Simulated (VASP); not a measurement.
## AgI: single point with PBEsol+U

Crystal: AgI.

```xyz
2
Lattice="0.0000 3.2365 3.2365 3.2365 0.0000 3.2365 3.2365 3.2365 0.0000" Properties=species:S:1:pos:R:3 pbc="T T T"
I     4.8548    4.8548    4.8548
Ag    0.0000    0.0000    0.0000
```

| Quantity | Value |
| --- | --- |
| Program | VASP 6.6.1 |
| Task | single point |
| Functional | PBEsol |
| Potentials or basis | VASP PAW PBE potentials, release 64 (I, Ag) |
| Cutoff | 400 eV |
| k mesh | 7 × 7 × 7 |
| Occupations | fermi-dirac, width 0.05 eV |
| Spin | no spin polarisation |
| Hubbard terms | Ag d U = 2.0 eV |
| Dipole correction | no |
| k mesh for the DOS | 11 × 11 × 11 |
| Occupations for the DOS | tetrahedron |
| Further INCAR settings | ALGO = Normal; EDIFF = 1e-06 |

```yaml
Valence_electrons_inside_the_program's_atomic_spheres: I 4.28; Ag 9.90
```

Levels at points of the mesh, in eV from the valence-band top:
```tsv
k point	band 5	band 6	band 7	band 8	band 9	band 10	band 11	band 12	band 13
(0.00, 0.00, 0.00)	-3.52	-3.52	0.00	0.00	0.00	1.46	5.90	5.90	5.90
```

Eigenvalues of the final occupation matrices:
| site | spin | trace | eigenvalues |
| --- | --- | --- | --- |
| site 2 d | 1 | 4.70 | 0.94 0.94 0.94 0.94 0.94 |
| site 2 d | 2 | 4.70 | 0.94 0.94 0.94 0.94 0.94 |

It took 35 s on 1 thread of Intel(R) Xeon(R) Platinum 8259CL CPU @ 2.50GHz (Skylake/Cascade Lake), on a shared host, peak memory 0.18 GiB.

Caveat: spin-orbit coupling is left out, which moves the levels of the heavy elements.
